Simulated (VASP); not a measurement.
A run of VASP 6.6.1 is set up as follows.

Contents of INCAR:

```
SYSTEM = B15As16
ALGO = Normal
EDIFF = 1E-6
ENCUT = 420
GGA = PE
GGA_COMPAT = .False.
ISIF = 2
ISMEAR = -1
ISPIN = 2
LASPH = .True.
LCHARG = .True.
LELF = .True.
LORBIT = 11
LREAL = Auto
LVHAR = .True.
LWAVE = .False.
MAGMOM = 0 0.05 0 0 0.02 0.02 0.03 0.02 0 0 0 0.03 0.03 0.03 0.03 0.01 0.03 0.02 0.01 0.01 0 0.01 0 0.01 0.01 0.03 0.02 0.02 0 0.02 0
NBANDS = 88
NELECT = 127.0
NELM = 200
NUPDOWN = 1.0
PREC = Accurate
SIGMA = 0.01
```

The input KPOINTS:

```
k-points
0
Gamma
  1 1 1
  0 0 0
```

Contents of POSCAR:

```
B15As16
1.0
   -4.8093418000      4.8093418000     -4.8093418000
    4.8093418000      4.8093418000      4.8093418000
    4.8093418000     -4.8093418000     -4.8093418000
B As
15 16
Direct
   -0.0069250640      0.0032989961      0.7472130594
    0.1226335171      0.3418994882      0.5896596911
   -0.0065406040      0.4973525691      0.2523703971
   -0.0094070045      0.7462733258     -0.0041381962
    0.2514938739     -0.0054491864      0.4945947073
    0.2514397084      0.2440648947      0.2439190327
    0.2506364800      0.5047696963      0.0165248184
    0.2506069542      0.7680821313      0.7548937362
    0.4925167723     -0.0010113650      0.2486154134
    0.5065991567      0.2583139339     -0.0003431863
    0.5060848451      0.7495417564      0.5065977012
    0.7447014891     -0.0011510931     -0.0000906569
    0.7505387743      0.2477644654      0.7426692983
    0.7508030517      0.4920859441      0.4982191118
    0.7456835362      0.7500768608      0.2503612864
   -0.0095345687     -0.0056319557     -0.0058440429
    0.0149460161      0.2610839596      0.7559008387
    0.0154711399      0.5077848699      0.5104409506
   -0.0092047939      0.7445267250      0.2441048170
    0.2475735869      0.0115898396      0.7500881929
    0.2906530786      0.2519597380      0.5015816302
    0.2474356262      0.4992455516      0.2600330881
    0.2432227836      0.7458360518     -0.0044819023
    0.5028522822     -0.0090086132      0.4956680351
    0.5028443809      0.2459212818      0.2405445585
    0.4904794872      0.4994099193     -0.0097827316
    0.4886744585      0.7397957242      0.7470192699
    0.7477207172      0.0009170694      0.2514333666
    0.7513477208      0.2469936739     -0.0047149903
    0.7280027383      0.4848258030      0.7352819049
    0.7518298034      0.7451711999      0.4978312209
```

Potentials or basis: VASP PAW PBE potentials, release 64 (B, As).

Launch:

```console
$ cat potpaw_PBE.64/B/POTCAR potpaw_PBE.64/As/POTCAR > POTCAR
$ mpirun -np 1 vasp_gam > vasp.out
```

(1) Predict the largest force.

Answers

(1) 0.643 eV/Å.

Caveat: the k points lie up to 0.92 Å⁻¹ apart; the cell carries a net charge on a neutralising background, which shifts energy and pressure; the total moment is fixed, so each spin has its own Fermi level.

The PBE single point behind this (31 atoms in its input) took 2.2 min (wall time) on one MPI rank of Intel Xeon Platinum 8488C (Sapphire Rapids). The host was shared with other jobs, which can slow a run.
